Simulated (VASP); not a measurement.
Write the native input for VASP 6.6.1 that does the following.

| Item | Value |
| --- | --- |
| Task | single point |
| Functional | PBE |
| Potentials or basis | VASP PAW PBE potentials, release 64 (K_sv, La, Al, F) |
| Cutoff | 520 eV |
| k mesh | 3 × 4 × 4, shifted |
| Occupations | fermi-dirac, width 0.1 eV |
| Spin | no spin polarisation |
| Dipole correction | no |
| k mesh for the DOS | 5 × 6 × 6 |
| Occupations for the DOS | tetrahedron |
| Further INCAR settings | ALGO = Normal; EDIFF = 1e-06 |

System: K2LaAlF6.

```xyz
10
Lattice="5.7809 -0.4183 -0.9069 -0.5643 5.2599 0.5178 -0.1255 -0.0767 5.4096" Properties=species:S:1:pos:R:3 pbc="T T T"
K    -0.1813    3.6436    0.7294
K     3.4320    0.0570    0.4584
La    0.3317    1.4411    3.4208
Al    1.4106    4.2304    3.5647
F     3.4308    2.5606    1.0240
F     3.0233    3.4626    4.5554
F     4.9907    3.8859    2.2228
F     0.1490    0.8428    0.9055
F     3.5128    0.3104    3.3024
F     3.8595    4.2554    3.3523
```

These files were run (other wordings do the same):

POSCAR

```
K2LaAlF6
1.0
    5.7809290000     -0.4183490000     -0.9069190000
   -0.5643290000      5.2598590000      0.5177850000
   -0.1254550000     -0.0766960000      5.4095550000
K La Al F
2 1 1 6
Direct
    0.0382890000      0.6968420000      0.0745470000
    0.6035760000      0.0614730000      0.1800410000
    0.0992610000      0.2909410000      0.6211540000
    0.3398560000      0.8405760000      0.6354830000
    0.6517530000      0.5422570000      0.2466680000
    0.6122560000      0.7197770000      0.8758500000
    0.9542230000      0.8218600000      0.4922050000
    0.0454530000      0.1661700000      0.1590950000
    0.6346610000      0.1197690000      0.7054180000
    0.7679260000      0.8798010000      0.6642280000
```

INCAR.step1

```
SYSTEM = K2LaAlF6
ALGO = Normal ; EDIFF = 1E-6
ENCUT = 520 ; GGA = PE
ISIF = 2 ; ISMEAR = -1
LASPH = .TRUE. ; LCHARG = .TRUE.
LMAXMIX = 6 ; LREAL = .FALSE.
LWAVE = .FALSE. ; NBANDS = 48
NELM = 100 ; PREC = Accurate
SIGMA = 0.1
```

KPOINTS.step1

```
Automatic mesh
0
Gamma
  3 4 4
  0.5 0.5 0.5
```

INCAR.step2

```
SYSTEM = K2LaAlF6
ALGO = Normal ; EDIFF = 1E-6
ENCUT = 520 ; GGA = PE
ICHARG = 11 ; ISIF = 2
ISMEAR = -5 ; LASPH = .TRUE.
LCHARG = .FALSE. ; LMAXMIX = 6
LORBIT = 11 ; LREAL = .FALSE.
LWAVE = .FALSE. ; NEDOS = 1001
NELM = 100 ; PREC = Accurate
SIGMA = 0.1
```

KPOINTS.step2

```
k-points
0
G
  5 6 6
  0 0 0
```

Potentials or basis: VASP PAW PBE potentials, release 64 (K_sv, La, Al, F).

The run is started by

```sh
$ cat potpaw_PBE.64/K_sv/POTCAR potpaw_PBE.64/La/POTCAR potpaw_PBE.64/Al/POTCAR potpaw_PBE.64/F/POTCAR > POTCAR
$ cp INCAR.step1 INCAR
$ cp KPOINTS.step1 KPOINTS
$ mpirun -np 1 vasp_std > vasp.out
$ cp INCAR.step2 INCAR
$ cp KPOINTS.step2 KPOINTS
$ mpirun -np 1 vasp_std > vasp.out
```

Results of the run:

```json
{
 "Valence electrons inside the program's atomic spheres": "K 7.61, 7.60; La 8.40; Al 0.78; F 6.05, 6.07, 6.04, 6.09, 6.06 (each value once)"
}
```

Wall time 15 min on 1 thread of Intel(R) Xeon(R) Platinum 8259CL CPU @ 2.50GHz (Skylake/Cascade Lake) (shared host), peak memory 0.71 GiB.
